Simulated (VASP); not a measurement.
# GaP (Imm2) in VASP: further runs, part 2 of 2

VASP 6.6.1. The steps go on from the part before.

**4. Single point, PBE**

INCAR

```
PREC = Accurate
ENCUT = 500
EDIFF = 1E-6
ISMEAR = 0
SIGMA = 0.01
LREAL = F
LASPH = T
NELM = 120
ALGO = Normal
ISIF = 2
LWAVE = F
LCHARG = F
GGA = PE
NBANDS = 16
GGA_COMPAT = F
```

KPOINTS

```
regular mesh
0
Gamma
  6 6 6
```

POSCAR

```
GaP
1.0
    0.0000000000      2.7252500000      2.7252500000
    2.7252500000      0.0000000000      2.7252500000
    2.7252500000      2.7252500000      0.0000000000
Ga P
1 1
Direct
    0.0091734703     -0.0091734703      0.0091734703
    0.2500000000      0.2500000000      0.2500000000
```

Potentials or basis: VASP PAW PBE potentials, release 64 (Ga_d, P).

Run with:

```
$ cat potpaw_PBE.64/Ga_d/POTCAR potpaw_PBE.64/P/POTCAR > POTCAR
$ mpirun -np 1 vasp_std > vasp.out
```

OUTCAR:

```text
PREC = Accurate
   ENCUT = 500
   EDIFF = 1E-6
   ISMEAR = 0
   LREAL = F
   LASPH = T
   NELM = 120
   ISIF = 2
   GGA = PE

 ion  position               nearest neighbor table
   1  0.009  0.991  0.009-   2 2.33   2 2.33   2 2.39   2 2.39
   2  0.250  0.250  0.250-   1 2.33   1 2.33   1 2.39   1 2.39

  LATTYP: Found a face centered cubic cell.
 ALAT       =     5.4505000000

  Lattice vectors:

 A1 = (   0.0000000000,   2.7252500000,   2.7252500000)
 A2 = (   2.7252500000,   0.0000000000,   2.7252500000)
 A3 = (   2.7252500000,   2.7252500000,   0.0000000000)

Analysis of symmetry for initial positions (statically):
=====================================================================
 Subroutine PRICEL returns:
 Original cell was already a primitive cell.

 Routine SETGRP: Setting up the symmetry group for a
 face centered cubic supercell.

 Subroutine GETGRP returns: Found  4 space group operations
 (whereof  4 operations were pure point group operations)
 out of a pool of 48 trial point group operations.

The static configuration has the point symmetry C_2v.

Analysis of symmetry for dynamics (positions and initial velocities):
=====================================================================
 Subroutine PRICEL returns:
 Original cell was already a primitive cell.

 Routine SETGRP: Setting up the symmetry group for a
 face centered cubic supercell.

 Subroutine GETGRP returns: Found  4 space group operations
 (whereof  4 operations were pure point group operations)
 out of a pool of 48 trial point group operations.

The dynamic configuration has the point symmetry C_2v.

 Subroutine INISYM returns: Found  4 space group operations
 (whereof  4 operations are pure point group operations),
 and found     1 'primitive' translations

[... 104 lines left out ...]
   PSTRESS=    0.0 pullay stress
   NELECT =      18.0000    total number of electrons
   NUPDOWN=      -1.0000    fix difference up-down
   EMIN   =  10.00;   EMAX   =-10.00  energy-range for DOS
   EFERMI =   0.00;   METHOD = LEGACY
   ISMEAR =     0;   SIGMA  =   0.01  broadening in eV -4-tet -1-fermi 0-gaus
   EFERMI_NEDOS =   21; number of points for ismear=-14 and -15
   IALGO  =     38    algorithm
   IMIX   =      4    mixing-type and parameters
     AMIX     =   0.40;   BMIX     =  1.00
     AMIX_MAG =   1.60;   BMIX_MAG =  1.00
  volume/ion in A,a.u.               =      20.24       136.59
  Fermi-wavevector in a.u.,A,eV,Ry     =   1.249538  2.361284 21.243377  1.561344
  Thomas-Fermi vector in A             =   2.383574
   LORBIT       =      0    0 simple, 1 ext, 2 COOP (PROOUT), +10 PAW based schemes
   GGA     = PE    functional components
   LHFCALC =     F    Hartree Fock is set to
   AEXX    =    0.0000 exact exchange contribution
   IVDW    =     0    specifies the selected vdW correction
   LEPSILON=     F    determine dielectric tensor
   LRPA    =     F    only Hartree local field effects (RPA)
 non-spin polarized calculation
 Gauss-broadening in eV      SIGMA  =   0.01
  energy-cutoff  :      500.00
  volume of cell :       40.48
 maximum number of plane-waves:      1056
   NGX = 13   NGY = 13   NGZ = 13

 number of electron      17.9999993 magnetization

 Free energy of the ion-electron system (eV)
  ---------------------------------------------------
  ext. energy  EPLUGINS =         0.00000000
  ---------------------------------------------------
  free energy    TOTEN  =        -9.08970674 eV

  energy without entropy =       -9.08970674  energy(sigma->0) =       -9.08970674

 E-fermi :   4.8748     XC(G=0):  -9.8303

 val. band max:        4.8026013171   @ k =   0.0000   0.0000   0.0000
 cond. band min:       6.2386532507   @ k =   0.5000   0.0000   0.5000
 fundamental gap:      1.4360519336
 Fermi energy:         4.8748423228

 k-point     1 :       0.0000    0.0000    0.0000
  band No.  band energies     occupation
      1      -9.9111      2.00000
      2      -9.9072      2.00000
      3      -9.8982      2.00000
      4      -9.8052      2.00000
      5      -9.8049      2.00000
      6      -7.8340      2.00000
[... 433 lines left out ...]
      3      -9.8813      2.00000
      4      -9.8090      2.00000
      5      -9.8012      2.00000
      6      -6.9086      2.00000
[... 8 lines left out ...]
     15      14.7900      0.00000
     16      16.2554      0.00000

 [... further k-points ...]
[... 5 lines left out ...]
  --------------------------------------------------------------------------------------
  -------------------------------------------------------------------------------------
  Total        0.6470845      0.6192815      0.6470845      0.0000000      0.0000000      0.3851873
  in kB       25.6107637     24.5103589     25.6107637      0.0000000      0.0000000     15.2452141
  external PRESSURE =      25.2439621 kB  Pullay stress =       0.0000000 kB

 VOLUME and BASIS-vectors are now :
 -----------------------------------------------------------------------------
  energy-cutoff  :      500.00
  volume of cell :       40.48
      direct lattice vectors                 reciprocal lattice vectors
     0.000000000  2.725250000  2.725250000    -0.183469406  0.183469406  0.183469406
     2.725250000  0.000000000  2.725250000     0.183469406 -0.183469406  0.183469406
     2.725250000  2.725250000  0.000000000     0.183469406  0.183469406 -0.183469406

 POSITION                                       TOTAL-FORCE (eV/Angst)
 -----------------------------------------------------------------------------------
      2.72525      0.05000      2.72525         0.000000     -0.500741      0.000000
      1.36262      1.36262      1.36262        -0.000000      0.500741     -0.000000
 -----------------------------------------------------------------------------------
    total drift:                                0.000001      0.000100      0.000001

  FREE ENERGIE OF THE ION-ELECTRON SYSTEM (eV)
  ---------------------------------------------------
  free  energy   TOTEN  =        -9.0897067384 eV

  energy  without entropy=       -9.0897067384  energy(sigma->0) =       -9.08970674
```

Wall time 27 s (1 thread of Intel Xeon Platinum 8488C (Sapphire Rapids), shared host); peak memory 0.16 GiB.

What came out:

```
Free energy            : -9.0897 eV
Pressure               : 2.5 GPa
Largest force          : 0.501 eV/Å
Band gap on the k mesh : 1.44 eV (least direct gap 1.68 eV)
```

Forces in eV/Å, atoms in the order of the input:
```
Ga   0.000 -0.501  0.000
P    0.000  0.501  0.000
```

Stress tensor (GPa, compression positive):
```
2.56 0.00 1.52
0.00 2.45 0.00
1.52 0.00 2.56
```

Levels at points of the mesh, in eV from the valence-band top:
```csv
k point,band 7,band 8,band 9,band 10,band 11,band 12
"(0.00, 0.00, 0.00)",-0.30,-0.14,0.00,1.68,3.66,3.74
"(0.50, 0.00, 0.00)",-6.67,-1.39,-1.16,1.47,4.38,4.68
"(0.00, 0.50, 0.00)",-6.89,-1.35,-1.14,1.58,4.46,4.77
"(0.50, 0.50, 0.00)",-6.91,-2.82,-2.82,1.50,1.67,10.45
"(0.50, 0.00, 0.50)",-6.89,-2.90,-2.76,1.44,1.74,10.38
```

A k mesh can miss the band edges. As with any semilocal functional, this PBE gap is likely too small.

**5. Single point, PBE**

INCAR

```
  PREC = Accurate
  ENCUT = 500
  EDIFF = 1E-6
  ISMEAR = 0
  SIGMA = 0.01
  LREAL = F
  LASPH = T
  NELM = 120
  ALGO = Normal
  ISIF = 2
  LWAVE = F
  LCHARG = F
  GGA = PE
  NBANDS = 16
  GGA_COMPAT = F
```

KPOINTS

```
Automatic mesh
0
Gamma
  6 6 6
```

Changes to POSCAR since step 4:

```diff
@@ -8,3 +8,3 @@
 Direct
-    0.0091734703     -0.0091734703      0.0091734703
+    0.0183469406     -0.0183469406      0.0183469406
     0.2500000000      0.2500000000      0.2500000000
```

Run with:

```
$ cat potpaw_PBE.64/Ga_d/POTCAR potpaw_PBE.64/P/POTCAR > POTCAR
$ mpirun -np 1 vasp_std > vasp.out
```

Run time: 32 s. Hardware: 1 thread of Intel Xeon Platinum 8488C (Sapphire Rapids), shared host; peak memory 0.16 GiB.

The run converged. Its results:

* Free energy: -9.0523 eV
* Pressure: 2.8 GPa
* Largest force: 0.995 eV/Å
* Band gap on the k mesh: 1.19 eV (least direct gap 1.55 eV)

Forces on the atoms (eV/Å):
```
Ga   0.000 -0.995  0.000
P    0.000  0.995  0.000
```

Stress tensor (GPa, compression positive):
```
2.93 0.00 3.06
0.00 2.49 0.00
3.06 0.00 2.93
```

Levels at points of the mesh, in eV from the valence-band top:
```
           k point  band 6  band 7  band 8  band 9  band 10  band 11  band 12  band 13
(0.00, 0.00, 0.00)  -12.76   -0.60   -0.25    0.00     1.55     3.48     3.59     3.81
(0.50, 0.00, 0.00)  -10.78   -6.69   -1.64   -1.18     1.28     4.06     4.66     7.92
(0.00, 0.50, 0.00)  -10.63   -7.13   -1.57   -1.16     1.50     4.23     4.83     8.07
(0.50, 0.50, 0.00)   -9.81   -7.05   -2.94   -2.94     1.36     1.53    10.33    10.36
(0.50, 0.00, 0.50)   -9.82   -6.99   -3.10   -2.83     1.19     1.73    10.19    10.45
```

A k mesh can miss the band edges.

**6. Overview**

```csv
cell,gap on the mesh (eV),pressure (GPa),largest force (eV/Å)
"as given, atomic positions A",1.19,2.8,1.00
"as given, atomic positions B",1.44,2.5,0.50
"as given, atomic positions C",1.44,2.5,0.50
"as given, atomic positions D",1.19,2.8,1.00
```

Alike in all rows: task single point; level PBE; potentials or basis VASP PAW PBE potentials, release 64 (Ga_d, P); no spin polarisation; k mesh 6 × 6 × 6; cutoff (eV) 500; smearing gaussian 0.01 eV.

Total energies depend on the potentials used, so only differences within one code and one set of settings carry meaning.
